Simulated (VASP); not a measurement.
# Al2Ru (Fddd) in VASP: a series of runs

Runs on Al2Ru. Level: LDA. Tasks: single point.

Program: VASP 6.6.1. These are calculated values, not measurements. Logs are shortened: lines on timing, memory, paths and dates and some standing lists are left out, and cuts for length are marked.

## (1) The cell of the first run

It takes space group Fddd (No. 70, orthorhombic). Conventional cell: a = 4.789 Å, b = 7.653 Å, c = 8.414 Å, α = 90.00°, β = 90.00°, γ = 90.00°. Within 3.3 Å of Al (site symmetry 2) lie 5 Ru at 2.49 to 2.73 Å and 9 Al at 2.52 to 3.09 Å. Within 3.3 Å of Ru (site symmetry 222) lie 10 Al at 2.49 to 2.73 Å and 4 Ru at 3.09 Å.

## (2) Single point, LDA (12.85 Å³/atom)

Input file INCAR:

```
SYSTEM = Al2Ru
  ALGO = Normal
  EDIFF = 1E-6
  ENCUT = 520
  ISIF = 2
  ISMEAR = 0
  LASPH = .TRUE.
  LCHARG = .TRUE.
  LELF = .TRUE.
  LREAL = .FALSE.
  LVHAR = .TRUE.
  LWAVE = .FALSE.
  NBANDS = 29
  NELM = 60
  PREC = Accurate
  SIGMA = 0.03
```

Input file KPOINTS:

```
k-points
0
G
  10 10 10
  0 0 0
```

Input file POSCAR:

```
Al2Ru
1.0
    0.0000000000      3.8267491445      4.2070339695
    2.3947057985      0.0000000000      4.2070339695
    2.3947057985      3.8267491445      0.0000000000
Al Ru
4 2
Direct
    0.0788992938      0.4211007062      0.0788992938
    0.4211007062      0.0788992938      0.4211007062
    0.1711007062      0.8288992938      0.1711007062
    0.8288992938      0.1711007062      0.8288992938
    0.7500000000      0.7500000000      0.7500000000
    0.5000000000      0.5000000000      0.5000000000
```

Potentials or basis: VASP PAW LDA potentials, release 64 (Al, Ru_pv).

Launch:

```sh
$ cat potpaw_LDA.64/Al/POTCAR potpaw_LDA.64/Ru_pv/POTCAR > POTCAR
$ mpirun -np 1 vasp_std > vasp.out
```

OUTCAR:

```text
SYSTEM = Al2Ru
   EDIFF = 1E-6
   ENCUT = 520
   ISIF = 2
   ISMEAR = 0
   LASPH = .TRUE.
   LREAL = .FALSE.
   NELM = 60
   PREC = Accurate

 ion  position               nearest neighbor table
   1  0.079  0.421  0.079-   6 2.49   6 2.49   5 2.52   3 2.52   3 2.52   2 2.62   2 2.68   2 2.68
                             5 2.73   5 2.73   4 3.09   4 3.09   4 3.09   4 3.09
   2  0.421  0.079  0.421-   6 2.49   6 2.49   5 2.52   4 2.52   4 2.52   1 2.62   1 2.68   1 2.68
                             5 2.73   5 2.73   3 3.09   3 3.09   3 3.09   3 3.09
   3  0.171  0.829  0.171-   5 2.49   5 2.49   6 2.52   1 2.52   1 2.52   4 2.62   4 2.68   4 2.68
                             6 2.73   6 2.73   2 3.09   2 3.09   2 3.09   2 3.09
   4  0.829  0.171  0.829-   5 2.49   5 2.49   6 2.52   2 2.52   2 2.52   3 2.62   3 2.68   3 2.68
                             6 2.73   6 2.73   1 3.09   1 3.09   1 3.09   1 3.09
   5  0.750  0.750  0.750-   4 2.49   3 2.49   4 2.49   3 2.49   1 2.52   2 2.52   2 2.73   2 2.73
                             1 2.73   1 2.73   6 3.09   6 3.09   6 3.09   6 3.09
   6  0.500  0.500  0.500-   1 2.49   2 2.49   1 2.49   2 2.49   3 2.52   4 2.52   3 2.73   3 2.73
                             4 2.73   4 2.73   5 3.09   5 3.09   5 3.09   5 3.09

  LATTYP: Found a face centered orthorhombic cell.
 ALAT       =     4.7894115970
 B/A-ratio  =     1.5980038746
 C/A-ratio  =     1.7568061898

  Lattice vectors:

 A1 = (   0.0000000000,   3.8267491445,   4.2070339695)
 A2 = (   2.3947057985,   0.0000000000,   4.2070339695)
 A3 = (   2.3947057985,   3.8267491445,   0.0000000000)

Analysis of symmetry for initial positions (statically):
=====================================================================
 Subroutine PRICEL returns:
 Original cell was already a primitive cell.

 Routine SETGRP: Setting up the symmetry group for a
 face centered orthorhombic supercell.

 Subroutine GETGRP returns: Found  8 space group operations
 (whereof  4 operations were pure point group operations)
 out of a pool of  8 trial point group operations.

The static configuration has the point symmetry D_2 .
 The point group associated with its full space group is D_2h.

Analysis of symmetry for dynamics (positions and initial velocities):
=====================================================================
 Subroutine PRICEL returns:
 Original cell was already a primitive cell.

 Routine SETGRP: Setting up the symmetry group for a
 face centered orthorhombic supercell.

 Subroutine GETGRP returns: Found  8 space group operations
 (whereof  4 operations were pure point group operations)
 out of a pool of  8 trial point group operations.

The dynamic configuration has the point symmetry D_2 .
 The point group associated with its full space group is D_2h.

 Subroutine INISYM returns: Found  8 space group operations
 (whereof  4 operations are pure point group operations),
 and found     1 'primitive' translations

----------------------------------------------------------------------------------------

                                     Primitive cell

  volume of cell :      77.1060

  direct lattice vectors                    reciprocal lattice vectors
     0.000000000  3.826749144  4.207033970    -0.208793915  0.130659205  0.118848577
     2.394705798  0.000000000  4.207033970     0.208793915 -0.130659205  0.118848577
     2.394705798  3.826749144  0.000000000     0.208793915  0.130659205 -0.118848577

  length of vectors
     5.687103290  4.840841939  4.514269030     0.273480733  0.273480733  0.273480733

  position of ions in fractional coordinates (direct lattice)
     0.078899294  0.421100706  0.078899294
     0.421100706  0.078899294  0.421100706
     0.171100706  0.828899294  0.171100706
     0.828899294  0.171100706  0.828899294
     0.750000000  0.750000000  0.750000000
     0.500000000  0.500000000  0.500000000

  ion indices of the primitive-cell ions
   primitive index   ion index
                 1           1
                 2           2
                 3           3
                 4           4
                 5           5
                 6           6

----------------------------------------------------------------------------------------

 KPOINTS: k-points

Automatic generation of k-mesh.
 Grid dimensions read from file:
 generate k-points for:   10   10   10

 Generating k-lattice:

  Cartesian coordinates                     Fractional coordinates (reciprocal lattice)
    -0.020879392  0.013065920  0.011884858     0.100000000  0.000000000  0.000000000
     0.020879392 -0.013065920  0.011884858     0.000000000  0.100000000  0.000000000
     0.020879392  0.013065920 -0.011884858     0.000000000  0.000000000  0.100000000

  Length of vectors
     0.027348073  0.027348073  0.027348073

  Shift w.r.t. Gamma in fractional coordinates (k-lattice)
     0.000000000  0.000000000  0.000000000

 Subroutine IBZKPT returns following result:
 ===========================================

 Found    171 irreducible k-points:

 Following reciprocal coordinates:
            Coordinates               Weight
  0.000000  0.000000  0.000000      1.000000
  0.100000 -0.000000 -0.000000      8.000000
  0.200000 -0.000000 -0.000000      8.000000
  0.300000  0.000000 -0.000000      8.000000
  0.400000  0.000000  0.000000      8.000000
  0.500000  0.000000  0.000000      4.000000
[... 16 lines left out ...]
  0.300000  0.300000  0.000000      2.000000
  0.400000  0.300000  0.000000      8.000000
 [... further k-points ...]
   k-points           NKPTS =    171   k-points in BZ     NKDIM =    171   number of bands    NBANDS=     29
   number of dos      NEDOS =    301   number of ions     NIONS =      6
   total plane-waves  NPLWV =  54432
   dimension x,y,z NGX =    42 NGY =   36 NGZ =   36
   dimension x,y,z NGXF=    84 NGYF=   72 NGZF=   72
   ions per type =               4   2
   NGX,Y,Z   is equivalent  to a cutoff of  12.28, 12.36, 13.26 a.u.
   NGXF,Y,Z  is equivalent  to a cutoff of  24.55, 24.73, 26.52 a.u.
 SYSTEM =  Al2Ru
   PREC   = accura    normal or accurate (medium, high low for compatibility)
   ISTART =      0    job   : 0-new  1-cont  2-samecut
   ICHARG =      2    charge: 1-file 2-atom 10-const
   ISPIN  =      1    spin polarized calculation?
   LNONCOLLINEAR =      F non collinear calculations
   LSORBIT =      F    spin-orbit coupling
   LASPH  =      T    aspherical Exc in radial PAW
   ENCUT  =  520.0 eV  38.22 Ry    6.18 a.u.  10.57  9.00  8.39*2*pi/ulx,y,z
   NELM   =     60;   NELMIN=  2; NELMDL= -5     # of ELM steps
   EDIFF  = 0.1E-05   stopping-criterion for ELM
   LREAL  =      F    real-space projection
   EDIFFG = 0.1E-04   stopping-criterion for IOM
   NSW    =      0    number of steps for IOM
   IBRION =     -1    ionic relax: 0-MD 1-quasi-New 2-CG
   NFREE  =      0    steps in history (QN), initial steepest desc. (CG)
   ISIF   =      2    stress and relaxation
   ISYM   =      2    0-nonsym 1-usesym 2-fastsym
   POTIM  = 0.5000    time-step for ionic-motion
   TEBEG  =    0.0;   TEEND  =   0.0 temperature during run
   PSTRESS=    0.0 pullay stress
   NELECT =      40.0000    total number of electrons
   NUPDOWN=      -1.0000    fix difference up-down
   EMIN   =  10.00;   EMAX   =-10.00  energy-range for DOS
   EFERMI =   0.00;   METHOD = LEGACY
   ISMEAR =     0;   SIGMA  =   0.03  broadening in eV -4-tet -1-fermi 0-gaus
   EFERMI_NEDOS =   21; number of points for ismear=-14 and -15
   IALGO  =     38    algorithm
   IMIX   =      4    mixing-type and parameters
     AMIX     =   0.40;   BMIX     =  1.00
     AMIX_MAG =   1.60;   BMIX_MAG =  1.00
  volume/ion in A,a.u.               =      12.85        86.72
  Fermi-wavevector in a.u.,A,eV,Ry     =   1.315423  2.485789 23.542674  1.730338
  Thomas-Fermi vector in A             =   2.445607
   LORBIT       =      0    0 simple, 1 ext, 2 COOP (PROOUT), +10 PAW based schemes
   GGA     = CA    functional components
   LHFCALC =     F    Hartree Fock is set to
   AEXX    =    0.0000 exact exchange contribution
   IVDW    =     0    specifies the selected vdW correction
   LEPSILON=     F    determine dielectric tensor
   LRPA    =     F    only Hartree local field effects (RPA)
 non-spin polarized calculation
 Gauss-broadening in eV      SIGMA  =   0.03
  energy-cutoff  :      520.00
  volume of cell :       77.11
 maximum number of plane-waves:      2101
   NGX = 21   NGY = 17   NGZ = 17

 number of electron      39.9999996 magnetization

 Free energy of the ion-electron system (eV)
  ---------------------------------------------------
  ext. energy  EPLUGINS =         0.00000000
  ---------------------------------------------------
  free energy    TOTEN  =       -42.12766066 eV

  energy without entropy =      -42.12766066  energy(sigma->0) =      -42.12766066

 E-fermi :  11.3382     XC(G=0): -12.4247

 val. band max:       11.2131931886   @ k =   0.0000   0.0000   0.0000
 cond. band min:      11.5911598749   @ k =   0.0000   0.4000   0.4000
 fundamental gap:      0.3779666864
 Fermi energy:        11.3381713817

 k-point     1 :       0.0000    0.0000    0.0000
  band No.  band energies     occupation
      1     -31.1655      2.00000
      2     -31.0816      2.00000
      3     -31.0407      2.00000
      4     -31.0276      2.00000
      5     -31.0069      2.00000
      6     -30.9838      2.00000
[... 21 lines left out ...]
     28      15.6029      0.00000
     29      16.6679      0.00000

 k-point     2 :       0.1000   -0.0000   -0.0000
  band No.  band energies     occupation
      1     -31.1643      2.00000
      2     -31.0833      2.00000
      3     -31.0434      2.00000
      4     -31.0250      2.00000
      5     -31.0067      2.00000
      6     -30.9841      2.00000
[... 21 lines left out ...]
     28      16.1588      0.00000
     29      16.9719      0.00000

 k-point     3 :       0.2000   -0.0000   -0.0000
  band No.  band energies     occupation
      1     -31.1610      2.00000
      2     -31.0876      2.00000
      3     -31.0489      2.00000
      4     -31.0198      2.00000
      5     -31.0063      2.00000
      6     -30.9849      2.00000
[... 638 lines left out ...]
      5     -30.9958      2.00000
      6     -30.9798      2.00000
[... 21 lines left out ...]
     28      16.5947      0.00000
     29      17.1618      0.00000

 k-point    24 :       0.4000    0.3000    0.0000
  band No.  band energies     occupation
      1     -31.1343      2.00000
      2     -31.0846      2.00000
      3     -31.0694      2.00000
      4     -31.0489      2.00000
      5     -30.9931      2.00000
      6     -30.9806      2.00000
[... 21 lines left out ...]
     28      16.8457      0.00000
     29      17.6779      0.00000

 [... further k-points ...]
[... 5 lines left out ...]
  --------------------------------------------------------------------------------------
  -------------------------------------------------------------------------------------
  Total       -1.4880656      7.3599559      7.7199758      0.0000000      0.0000000      0.0000000
  in kB      -30.9203563    152.9317367    160.4125524      0.0000000      0.0000000      0.0000000
  external PRESSURE =      94.1413109 kB  Pullay stress =       0.0000000 kB

 VOLUME and BASIS-vectors are now :
 -----------------------------------------------------------------------------
  energy-cutoff  :      520.00
  volume of cell :       77.11
      direct lattice vectors                 reciprocal lattice vectors
     0.000000000  3.826749144  4.207033970    -0.208793915  0.130659205  0.118848577
     2.394705798  0.000000000  4.207033970     0.208793915 -0.130659205  0.118848577
     2.394705798  3.826749144  0.000000000     0.208793915  0.130659205 -0.118848577

 POSITION                                       TOTAL-FORCE (eV/Angst)
 -----------------------------------------------------------------------------------
      1.19735      0.60386      2.10352        -0.000000     -0.168121     -0.000000
      1.19735      3.22289      2.10352        -0.000000      0.168121     -0.000000
      2.39471      1.30952      4.20703        -0.000000      0.168121      0.000000
      2.39471      6.34398      4.20703        -0.000000     -0.168121      0.000000
      3.59206      5.74012      6.31055         0.000000      0.000000     -0.000000
      2.39471      3.82675      4.20703        -0.000000     -0.000000     -0.000000
 -----------------------------------------------------------------------------------
    total drift:                               -0.000000     -0.000000      0.000000

  FREE ENERGIE OF THE ION-ELECTRON SYSTEM (eV)
  ---------------------------------------------------
  free  energy   TOTEN  =       -42.1276606636 eV

  energy  without entropy=      -42.1276606636  energy(sigma->0) =      -42.12766066
```

Run time: 5 min. Hardware: 1 thread of Intel Xeon Platinum 8488C (Sapphire Rapids), shared host; peak memory 0.41 GiB.

Results:

```
Free energy            : -42.1277 eV
Pressure               : 9.4 GPa
Largest force          : 0.168 eV/Å
Band gap on the k mesh : 0.38 eV (least direct gap 1.27 eV)
```

Forces on the atoms (eV/Å):
```
Al   0.000 -0.168  0.000
Al   0.000  0.168  0.000
Al   0.000  0.168  0.000
Al   0.000 -0.168  0.000
Ru   0.000  0.000  0.000
Ru   0.000  0.000  0.000
```

Stress tensor (GPa, compression positive):
```
-3.09  0.00  0.00
 0.00 15.29  0.00
 0.00  0.00 16.04
```

Caveat: the stress differs along the axes, from -3 to 16 GPa.

## (3) Single point, LDA (12.85 Å³/atom)

Input file INCAR:

```
SYSTEM = Al2Ru
PREC = Accurate ; ENCUT = 520
EDIFF = 1E-7 ; ISMEAR = 0
SIGMA = 0.03 ; LREAL = .FALSE.
LASPH = .TRUE. ; NELM = 60
ALGO = Normal ; ISIF = 2
LWAVE = .FALSE. ; LCHARG = .FALSE.
GGA = CA ; NBANDS = 29
```

Input file KPOINTS:

```
Automatic mesh
0
G
  10 10 10
  0 0 0
```

POSCAR: that of step 2 with these lines changed.

```diff
@@ -2,5 +2,5 @@
 1.0
-    0.0000000000      3.8267491445      4.2070339695
-    2.3947057985      0.0000000000      4.2070339695
-    2.3947057985      3.8267491445      0.0000000000
+    0.0000000000      3.9043774583      4.2923766300
+    2.3004275491      0.0000000000      4.2923766300
+    2.3004275491      3.9043774583      0.0000000000
 Al Ru
```

Potentials or basis: VASP PAW LDA potentials, release 64 (Al, Ru_pv).

Launch:

```sh
$ cat potpaw_LDA.64/Al/POTCAR potpaw_LDA.64/Ru_pv/POTCAR > POTCAR
$ mpirun -np 1 vasp_std > vasp.out
```

It took 4.7 min on 1 thread of Intel Xeon Platinum 8488C (Sapphire Rapids), shared host; peak memory 0.42 GiB.

It converged, with:

```yaml
Free_energy: -42.3084 eV
Pressure: 9.1 GPa
Largest_force: 0.068 eV/Å
```

Forces in eV/Å, atoms in the order of the input:
```
Al   0.000  0.068  0.000
Al   0.000 -0.068  0.000
Al   0.000 -0.068  0.000
Al   0.000  0.068  0.000
Ru   0.000  0.000  0.000
Ru   0.000  0.000  0.000
```

Stress tensor (GPa, compression positive):
```
9.26 0.00 0.00
0.00 8.28 0.00
0.00 0.00 9.66
```

Levels at points of the mesh, in eV from the Fermi level:
```tsv
k point	band 17	band 18	band 19	band 20	band 21	band 22	band 23	band 24
(0.00, 0.00, 0.00)	-2.21	-1.41	-1.32	-0.04	1.77	2.35	2.47	2.73
(0.50, 0.00, 0.00)	-2.45	-2.32	-1.28	-1.00	0.32	0.71	1.98	3.38
(0.50, 0.50, 0.00)	-1.79	-1.79	-1.43	-1.43	2.35	2.35	2.61	2.61
(0.50, 0.00, 0.50)	-2.48	-2.48	-1.63	-1.63	1.85	1.85	2.58	2.58
(0.00, 0.50, 0.50)	-2.81	-2.81	-1.42	-1.42	0.34	0.34	4.76	4.76
```

Caveat: the cell stands under pressure.
